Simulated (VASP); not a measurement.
# Zr2CdSb3 (P-4m2) in VASP: single point with r2SCAN

Aim: the single point of Zr2CdSb3 with r2SCAN.

Everything below comes from runs of VASP 6.6.1. Logs are shortened: lines on timing, memory, paths and dates and some standing lists are left out, and cuts for length are marked.

## (1) The cell of the first run

Symmetry: P-4m2, No. 115, tetragonal system. The conventional cell has a = 4.029 Å, b = 4.029 Å, c = 8.894 Å, α = 90.00°, β = 90.00°, γ = 90.00°. Cd (site symmetry -4m2) has 4 Sb at 2.85 Å and 4 Zr at 3.09 Å within 3.8 Å. Within 4.1 Å of Zr (site symmetry 2mm) lie 7 Sb at 3.04 to 3.14 Å and 2 Cd at 3.09 Å and 4 Zr at 4.03 Å. Sb (site symmetry -4m2) has 4 Cd at 2.85 Å and 4 Zr at 3.09 Å within 3.8 Å. Sb (site symmetry 2mm) has 5 Zr at 3.04 to 3.14 Å and 10 Sb at 3.52 to 4.03 Å and 2 Cd at 3.96 Å within 4.1 Å.

## (2) Single point, r2SCAN

POSCAR

```
Zr2CdSb3
1.0
    4.0294210000      0.0000000000      0.0000000000
    0.0000000000      4.0294210000      0.0000000000
    0.0000000000      0.0000000000      8.8935830000
Cd Zr Sb
1 2 3
Direct
    0.0000000000      0.0000000000      0.0000000000
    0.0000000000      0.5000000000      0.7365000000
    0.5000000000      0.0000000000      0.2635000000
    0.5000000000      0.5000000000      0.0000000000
    0.0000000000      0.5000000000      0.3835000000
    0.5000000000      0.0000000000      0.6165000000
```

INCAR.step1

```
ALGO = Normal ; EDIFF = 1E-4
ENCUT = 520 ; GGA = PE
ISMEAR = -1 ; LASPH = T
LCHARG = F ; LREAL = F
LWAVE = T ; NBANDS = 34
NELM = 100 ; PREC = Accurate
SIGMA = 0.1
```

INCAR.step2

```
ALGO = Normal ; EDIFF = 1E-7
ENCUT = 520 ; ISIF = 2
ISMEAR = -1 ; ISTART = 1
LASPH = T ; LCHARG = T
LELF = T ; LMIXTAU = T
LREAL = F ; LVHAR = T
LWAVE = F ; METAGGA = R2SCAN
NBANDS = 34 ; NELM = 100
PREC = Accurate ; SIGMA = 0.1
```

KPOINTS

```
k-points
0
Gamma
  8 8 4
```

Potentials or basis: VASP PAW PBE potentials, release 64 (Cd, Zr_sv, Sb).

The run is started by

```
> cat potpaw_PBE.64/Cd/POTCAR potpaw_PBE.64/Zr_sv/POTCAR potpaw_PBE.64/Sb/POTCAR > POTCAR
> cp INCAR.step1 INCAR
> mpirun -np 1 vasp_std > vasp.out
> cp INCAR.step2 INCAR
> mpirun -np 1 vasp_std > vasp.out
```

OUTCAR:

```text
EDIFF = 1E-7
   ENCUT = 520
   ISIF = 2
   ISMEAR = -1
   ISTART = 1
   LASPH = T
   LREAL = F
   METAGGA = R2SCAN
   NELM = 100
   PREC = Accurate

 ion  position               nearest neighbor table
   1  0.000  0.000  0.000-   4 2.85   4 2.85   4 2.85   4 2.85   3 3.09   3 3.09   2 3.09   2 3.09

   2  0.000  0.500  0.736-   6 3.04   6 3.04   6 3.04   6 3.04   4 3.09   4 3.09   1 3.09   1 3.09
                             5 3.14
   3  0.500  0.000  0.264-   5 3.04   5 3.04   5 3.04   5 3.04   4 3.09   1 3.09   1 3.09   4 3.09
                             6 3.14
   4  0.500  0.500  0.000-   1 2.85   1 2.85   1 2.85   1 2.85   3 3.09   3 3.09   2 3.09   2 3.09

   5  0.000  0.500  0.383-   3 3.04   3 3.04   3 3.04   3 3.04   2 3.14   6 3.52   6 3.52   6 3.52
                             6 3.52
   6  0.500  0.000  0.617-   2 3.04   2 3.04   2 3.04   2 3.04   3 3.14   5 3.52   5 3.52   5 3.52
                             5 3.52

  LATTYP: Found a simple tetragonal cell.
 ALAT       =     4.0294210000
 C/A-ratio  =     2.2071615252

  Lattice vectors:

 A1 = (   4.0294210000,   0.0000000000,   0.0000000000)
 A2 = (   0.0000000000,   4.0294210000,   0.0000000000)
 A3 = (   0.0000000000,   0.0000000000,   8.8935830000)

Analysis of symmetry for initial positions (statically):
=====================================================================
 Subroutine PRICEL returns:
 Original cell was already a primitive cell.

 Routine SETGRP: Setting up the symmetry group for a
 simple tetragonal supercell.

 Subroutine GETGRP returns: Found  8 space group operations
 (whereof  8 operations were pure point group operations)
 out of a pool of 16 trial point group operations.

The static configuration has the point symmetry D_2d.

Analysis of symmetry for dynamics (positions and initial velocities):
=====================================================================
 Subroutine PRICEL returns:
 Original cell was already a primitive cell.

 Routine SETGRP: Setting up the symmetry group for a
 simple tetragonal supercell.

 Subroutine GETGRP returns: Found  8 space group operations
 (whereof  8 operations were pure point group operations)
 out of a pool of 16 trial point group operations.

The dynamic configuration has the point symmetry D_2d.

 Subroutine INISYM returns: Found  8 space group operations
 (whereof  8 operations are pure point group operations),
 and found     1 'primitive' translations

----------------------------------------------------------------------------------------

                                     Primitive cell

  volume of cell :     144.3983

  direct lattice vectors                    reciprocal lattice vectors
     4.029421000  0.000000000  0.000000000     0.248174614  0.000000000  0.000000000
     0.000000000  4.029421000  0.000000000     0.000000000  0.248174614  0.000000000
     0.000000000  0.000000000  8.893583000     0.000000000  0.000000000  0.112440622

  length of vectors
     4.029421000  4.029421000  8.893583000     0.248174614  0.248174614  0.112440622

  position of ions in fractional coordinates (direct lattice)
     0.000000000  0.000000000  0.000000000
     0.000000000  0.500000000  0.736500000
     0.500000000  0.000000000  0.263500000
     0.500000000  0.500000000  0.000000000
     0.000000000  0.500000000  0.383500000
     0.500000000  0.000000000  0.616500000

  ion indices of the primitive-cell ions
   primitive index   ion index
                 1           1
                 2           2
                 3           3
                 4           4
                 5           5
                 6           6

----------------------------------------------------------------------------------------

 KPOINTS: k-points

Automatic generation of k-mesh.
 Grid dimensions read from file:
 generate k-points for:    8    8    4

 Generating k-lattice:

  Cartesian coordinates                     Fractional coordinates (reciprocal lattice)
     0.031021827  0.000000000  0.000000000     0.125000000  0.000000000  0.000000000
     0.000000000  0.031021827  0.000000000     0.000000000  0.125000000  0.000000000
     0.000000000  0.000000000  0.028110155     0.000000000  0.000000000  0.250000000

  Length of vectors
     0.031021827  0.031021827  0.028110155

  Shift w.r.t. Gamma in fractional coordinates (k-lattice)
     0.000000000  0.000000000  0.000000000

 Subroutine IBZKPT returns following result:
 ===========================================

 Found     45 irreducible k-points:

 Following reciprocal coordinates:
            Coordinates               Weight
  0.000000  0.000000  0.000000      1.000000
  0.125000  0.000000  0.000000      4.000000
  0.250000  0.000000  0.000000      4.000000
  0.375000  0.000000  0.000000      4.000000
  0.500000  0.000000  0.000000      2.000000
  0.125000  0.125000  0.000000      4.000000
[... 16 lines left out ...]
  0.375000  0.125000  0.250000     16.000000
  0.500000  0.125000  0.250000      8.000000
 [... further k-points ...]
   k-points           NKPTS =     45   k-points in BZ     NKDIM =     45   number of bands    NBANDS=     34
   number of dos      NEDOS =    301   number of ions     NIONS =      6
   total plane-waves  NPLWV =  63000
   dimension x,y,z NGX =    30 NGY =   30 NGZ =   70
   dimension x,y,z NGXF=    60 NGYF=   60 NGZF=  140
   ions per type =               1   2   3
   NGX,Y,Z   is equivalent  to a cutoff of  12.38, 12.38, 13.08 a.u.
   NGXF,Y,Z  is equivalent  to a cutoff of  24.75, 24.75, 26.17 a.u.
 SYSTEM =  unknown system
   PREC   = accura    normal or accurate (medium, high low for compatibility)
   ISTART =      1    job   : 0-new  1-cont  2-samecut
   ICHARG =      0    charge: 1-file 2-atom 10-const
   ISPIN  =      1    spin polarized calculation?
   LNONCOLLINEAR =      F non collinear calculations
   LSORBIT =      F    spin-orbit coupling
   LASPH  =      T    aspherical Exc in radial PAW
   ENCUT  =  520.0 eV  38.22 Ry    6.18 a.u.   7.49  7.49 16.54*2*pi/ulx,y,z
   NELM   =    100;   NELMIN=  2; NELMDL=  0     # of ELM steps
   EDIFF  = 0.1E-06   stopping-criterion for ELM
   LREAL  =      F    real-space projection
   EDIFFG = 0.1E-05   stopping-criterion for IOM
   NSW    =      0    number of steps for IOM
   IBRION =     -1    ionic relax: 0-MD 1-quasi-New 2-CG
   NFREE  =      0    steps in history (QN), initial steepest desc. (CG)
   ISIF   =      2    stress and relaxation
   ISYM   =      2    0-nonsym 1-usesym 2-fastsym
   POTIM  = 0.5000    time-step for ionic-motion
   TEBEG  =    0.0;   TEEND  =   0.0 temperature during run
   PSTRESS=    0.0 pullay stress
   NELECT =      51.0000    total number of electrons
   NUPDOWN=      -1.0000    fix difference up-down
   EMIN   =  10.00;   EMAX   =-10.00  energy-range for DOS
   EFERMI =   0.00;   METHOD = LEGACY
   ISMEAR =    -1;   SIGMA  =   0.10  broadening in eV -4-tet -1-fermi 0-gaus
   EFERMI_NEDOS =   21; number of points for ismear=-14 and -15
   IALGO  =     38    algorithm
   IMIX   =      4    mixing-type and parameters
     AMIX     =   0.40;   BMIX     =  1.00
     AMIX_MAG =   1.60;   BMIX_MAG =  1.00
  volume/ion in A,a.u.               =      24.07       162.41
  Fermi-wavevector in a.u.,A,eV,Ry     =   1.157207  2.186803 18.219928  1.339127
  Thomas-Fermi vector in A             =   2.293820
   LORBIT       =      0    0 simple, 1 ext, 2 COOP (PROOUT), +10 PAW based schemes
   METAGGA = R2SCAN    functional components
   LHFCALC =     F    Hartree Fock is set to
   AEXX    =    0.0000 exact exchange contribution
   IVDW    =     0    specifies the selected vdW correction
   LEPSILON=     F    determine dielectric tensor
   LRPA    =     F    only Hartree local field effects (RPA)
 non-spin polarized calculation
  energy-cutoff  :      520.00
  volume of cell :      144.40
 maximum number of plane-waves:      3933
 NGX is ok and might be reduce to    30

 number of electron      50.9999995 magnetization

 Free energy of the ion-electron system (eV)
  ---------------------------------------------------
  ext. energy  EPLUGINS =         0.00000000
  ---------------------------------------------------
  free energy    TOTEN  =      -145.86605629 eV

  energy without entropy =     -145.76220203  energy(sigma->0) =     -145.81412916

 E-fermi :   7.7889     XC(G=0): -11.3649

 val. band max:        7.7869142441   @ k =   0.5000   0.1250   0.2500
 cond. band min:       7.7982248333   @ k =   0.3750   0.2500   0.5000
 fundamental gap:      0.0113105892
 Fermi energy:         7.7888545307

 k-point     1 :       0.0000    0.0000    0.0000
  band No.  band energies     occupation
      1     -43.1001      2.00000
      2     -43.0997      2.00000
      3     -20.4928      2.00000
      4     -20.4763      2.00000
      5     -20.4000      2.00000
      6     -20.4000      2.00000
[... 26 lines left out ...]
     33      10.2799      0.00000
     34      12.0232      0.00000

 k-point     2 :       0.1250    0.0000    0.0000
  band No.  band energies     occupation
      1     -43.0997      2.00000
      2     -43.0993      2.00000
      3     -20.4911      2.00000
      4     -20.4758      2.00000
      5     -20.4095      2.00000
      6     -20.3997      2.00000
[... 26 lines left out ...]
     33      11.0432      0.00000
     34      11.9596      0.00000

 k-point     3 :       0.2500    0.0000    0.0000
  band No.  band energies     occupation
      1     -43.0987      2.00000
      2     -43.0984      2.00000
      3     -20.4867      2.00000
      4     -20.4749      2.00000
      5     -20.4323      2.00000
      6     -20.4232      2.00000
[... 26 lines left out ...]
     33      11.9761      0.00000
     34      11.9820      0.00000
[... 704 lines left out ...]
 k-point    23 :       0.3750    0.1250    0.2500
  band No.  band energies     occupation
      1     -43.0972      2.00000
      2     -43.0971      2.00000
      3     -20.4795      2.00000
      4     -20.4748      2.00000
      5     -20.4530      2.00000
      6     -20.4447      2.00000
[... 26 lines left out ...]
     33      11.6402      0.00000
     34      11.7644      0.00000

 k-point    24 :       0.5000    0.1250    0.2500
  band No.  band energies     occupation
      1     -43.0968      2.00000
      2     -43.0967      2.00000
      3     -20.4772      2.00000
      4     -20.4753      2.00000
      5     -20.4619      2.00000
      6     -20.4541      2.00000
[... 26 lines left out ...]
     33      11.3861      0.00000
     34      11.5607      0.00000

 [... further k-points ...]

------------------------ aborting loop because EDIFF is reached ----------------------------------------

  FORCE on cell =-STRESS in cart. coord.  units (eV):
  Direction    XX          YY          ZZ          XY          YZ          ZX
  --------------------------------------------------------------------------------------
  -------------------------------------------------------------------------------------
  Total       -0.3139094     -0.3139094     -1.8941206      0.0000000      0.0000000     -0.0000000
  in kB       -3.4829950     -3.4829950    -21.0162950      0.0000000      0.0000000     -0.0000000
  external PRESSURE =      -9.3274283 kB  Pullay stress =       0.0000000 kB

 VOLUME and BASIS-vectors are now :
 -----------------------------------------------------------------------------
  energy-cutoff  :      520.00
  volume of cell :      144.40
      direct lattice vectors                 reciprocal lattice vectors
     4.029421000  0.000000000  0.000000000     0.248174614  0.000000000  0.000000000
     0.000000000  4.029421000  0.000000000     0.000000000  0.248174614  0.000000000
     0.000000000  0.000000000  8.893583000     0.000000000  0.000000000  0.112440622

 POSITION                                       TOTAL-FORCE (eV/Angst)
 -----------------------------------------------------------------------------------
      0.00000      0.00000      0.00000         0.000000      0.000000      0.000000
      0.00000      2.01471      6.55012         0.000000      0.000000     -0.762295
      2.01471      0.00000      2.34346        -0.000000      0.000000      0.762295
      2.01471      2.01471      0.00000        -0.000000     -0.000000      0.000000
      0.00000      2.01471      3.41069         0.000000     -0.000000     -0.385661
      2.01471      0.00000      5.48289        -0.000000      0.000000      0.385661
 -----------------------------------------------------------------------------------
    total drift:                                0.000000      0.000000     -0.000000

  FREE ENERGIE OF THE ION-ELECTRON SYSTEM (eV)
  ---------------------------------------------------
  free  energy   TOTEN  =      -145.8660562852 eV

  energy  without entropy=     -145.7622020266  energy(sigma->0) =     -145.81412916
```

It took 14 min on 1 thread of Intel Xeon 8481C, shared host; peak memory 0.4 GiB.

Results:

- Free energy: -145.8661 eV
- Pressure: -0.9 GPa
- Largest force: 0.762 eV/Å
- Band gap on the k mesh: zero (an odd number of electrons rules out a gap without spin polarisation)

Forces in eV/Å, atoms in the order of the input:
```
Cd   0.000  0.000  0.000
Zr   0.000  0.000 -0.762
Zr   0.000  0.000  0.762
Sb   0.000  0.000  0.000
Sb   0.000  0.000 -0.386
Sb   0.000  0.000  0.386
```

Caveat: the PAW data sets were made with another functional, which shifts forces and pressure a little; spin-orbit coupling is left out, which moves the levels of the heavy elements; an odd number of electrons without spin polarisation forces a metal; a magnetic or distorted state may lie lower.
